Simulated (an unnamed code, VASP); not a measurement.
F: VASP beside the unnamed code

The input INCAR:

```
SYSTEM = F
ALGO     = Normal         ! electronic algorithm
EDIFF    = 1E-7           ! SCF threshold, eV
ENCUT    = 520            ! plane-wave cutoff, eV
GGA      = PE             ! functional
ISIF     = 2              ! what is computed and relaxed
ISMEAR   = 0              ! smearing method
IVDW     = 12             ! dispersion correction
LASPH    = .TRUE.         ! aspherical terms in the spheres
LCHARG   = .TRUE.         ! write CHGCAR
LELF     = .TRUE.         ! ELF
LREAL    = .FALSE.        ! projectors in reciprocal space
LVHAR    = .TRUE.       
LWAVE    = .FALSE.        ! write WAVECAR
NBANDS   = 22             ! bands
NELM     = 60             ! most SCF steps
PREC     = Accurate       ! precision mode
SIGMA    = 0.05           ! smearing width, eV
```

File KPOINTS:

```
k-points
0
G
  8 8 4
  0 0 0
```

Contents of POSCAR:

```
F
1.0
    2.8181532018     -1.7912036508      0.2974079766
    2.8181532018      1.7912036508      0.2974079766
   -0.8359919267      0.0000000000      6.7469186924
F
4
Direct
    0.9138648456      0.5855481450      0.0855879396
    0.4144518550      0.0861351544      0.4144120604
    0.0861351544      0.4144518550      0.9144120604
    0.5855481450      0.9138648456      0.5855879396
```

Input for the unnamed code:

```yaml
crystal:
  lattice:
    - [2.8181532018, -1.7912036508, 0.2974079766]
    - [2.8181532018, 1.7912036508, 0.2974079766]
    - [-0.8359919267, 0.0, 6.7469186924]
  atoms:
    - { symbol: F, position: [0.9138648456, 0.585548145, 0.0855879396] }
    - { symbol: F, position: [0.414451855, 0.0861351544, 0.4144120604] }
    - { symbol: F, position: [0.0861351544, 0.414451855, 0.9144120604] }
    - { symbol: F, position: [0.585548145, 0.9138648456, 0.5855879396] }
basis:
  ecutwfc: 520.0
kpoints:
  mp_grid: { grid: [8, 8, 4] }
hamiltonian:
  xc: pbe
  dispersion: d3bj
scf:
  occupations: { method: gaussian, width: 0.05 }
output:
  forces: true
  stress: true
  eigenvalues: true
```

Alike in both runs: task single point; functional PBE; dispersion D3(BJ); k mesh 8 × 8 × 4; occupations gaussian, width 0.05 eV; no spin polarisation.

|  | VASP | unnamed code |
| --- | --- | --- |
| version | VASP 6.6.1 | unnamed code |
| potentials or method | VASP PAW PBE potentials, release 64 (F) | scalar-relativistic, plane waves, PAW |
| plane-wave cutoff (eV) | 520 | 520 |
| valence electrons in the cell | 28 | 28 |

```csv
,VASP,unnamed code,unnamed code less VASP
gap on the k mesh at the Fermi level (eV),4.35,4.44,+0.094
least direct gap on the mesh (eV),4.35,4.44,+0.094
pressure (GPa),10.4,9.6,-0.77
"traceless stress, the component that is largest in VASP (GPa)",14.30,12.57,-1.728
rms of the force components (eV/Å),3.080,2.711,-0.3688
```

Atom by atom the forces differ by 0.369 eV/Å (rms over components).

How long it took:

- unnamed code: 4.6 s of wall time on 1 thread of an Arm Neoverse V2, started by `dft run input.yaml --threads 1 --pin off --max-ram 2048MiB --backend cpu --events-out ev --progress --plain --runs-dir out`.

Each run was timed once on a shared host, so it is rough. A run may also have computed things that aren't shown. The unnamed code was a development build. These times show the scale of the cost.
